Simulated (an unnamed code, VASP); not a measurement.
NiGe: VASP beside the unnamed code

File INCAR:

```
PREC = Accurate
ENCUT = 520
EDIFF = 1E-6
ISMEAR = 0
SIGMA = 0.1
LREAL = False
LASPH = True
NELM = 100
ALGO = Normal
ISIF = 2
LWAVE = False
LCHARG = False
GGA = PE
NBANDS = 58
```

Contents of KPOINTS:

```
regular mesh
0
Gamma
  8 10 6
```

File POSCAR:

```
NiGe
1.0
    5.3044821800      0.0000000000      0.0000000000
    0.0000000000      3.3494645200      0.0000000000
    0.0000000000      0.0000000000      5.7903128400
Ni Ge
4 4
Direct
    0.9977179525      0.7500000000      0.1750697479
    0.0022820475      0.2500000000      0.8249302521
    0.5022820475      0.2500000000      0.6750697479
    0.4977179525      0.7500000000      0.3249302521
    0.7971123934      0.7500000000      0.5698477356
    0.2028876066      0.2500000000      0.4301522644
    0.7028876066      0.2500000000      0.0698477356
    0.2971123934      0.7500000000      0.9301522644
```

Input for the unnamed code:

```yaml
crystal:
  lattice:
    - [5.30448218, 0.0, 0.0]
    - [0.0, 3.34946452, 0.0]
    - [0.0, 0.0, 5.79031284]
  atoms:
    - { symbol: Ni, position: [0.9977179525, 0.75, 0.1750697479] }
    - { symbol: Ni, position: [0.0022820475, 0.25, 0.8249302521] }
    - { symbol: Ni, position: [0.5022820475, 0.25, 0.6750697479] }
    - { symbol: Ni, position: [0.4977179525, 0.75, 0.3249302521] }
    - { symbol: Ge, position: [0.7971123934, 0.75, 0.5698477356] }
    - { symbol: Ge, position: [0.2028876066, 0.25, 0.4301522644] }
    - { symbol: Ge, position: [0.7028876066, 0.25, 0.0698477356] }
    - { symbol: Ge, position: [0.2971123934, 0.75, 0.9301522644] }
basis:
  ecutwfc: 420
kpoints:
  mp_grid: { grid: [8, 10, 6] }
hamiltonian:
  xc: pbe
scf:
  occupations: { method: gaussian, width: 0.1 }
output:
  forces: true
  stress: true
  eigenvalues: true
  populations: true
```

Alike in both runs: task single point; functional PBE; k mesh 8 × 10 × 6; occupations gaussian, width 0.1 eV; no spin polarisation.

|  | VASP | unnamed code |
| --- | --- | --- |
| version | VASP 6.6.1 | unnamed code |
| potentials or method | VASP PAW PBE potentials, release 64 (Ni, Ge_d) | scalar-relativistic, plane waves, PAW |
| plane-wave cutoff (eV) | 520 | 420 |
| valence electrons in the cell | 96 | 128 |

The unnamed code gave:

| Quantity | Value |
| --- | --- |
| gap on the k mesh at the Fermi level (eV) | none |
| pressure (GPa) | 15.5 |
| traceless stress, the component that is largest in VASP (GPa) | -6.77 |
| rms of the force components (eV/Å) | 1.387 |

Question: What did VASP give for the same quantities?

Answer: gap on the k mesh at the Fermi level (eV): none; pressure (GPa): 15.7; traceless stress, the component that is largest in VASP (GPa): -6.92; rms of the force components (eV/Å): 1.395.

Atom by atom the forces differ by 0.008 eV/Å (rms over components). A gap of «none» marks a metal or a gap that the smearing closes. VASP's potentials hold 96 valence electrons a cell and the unnamed code's 128, so a difference there can come from the potentials and not from the codes.

How long it took:

|  | VASP | unnamed code |
| --- | --- | --- |
| wall time | not given | 67 s |
| run on | 1 core | 1 thread |
| processor | Intel Xeon 6975P-C (Granite Rapids) | Arm Neoverse V1 |
| launch command | `mpirun -np 1 vasp_std > vasp.out` | `dft run input.yaml --threads 1 --pin off --max-ram 2560MiB --backend cpu --events-out ev --progress --plain --runs-dir out` |

Each run was timed once on a host shared with other jobs, which can slow it. A time includes anything else that the run computed. The unnamed code was a development build.
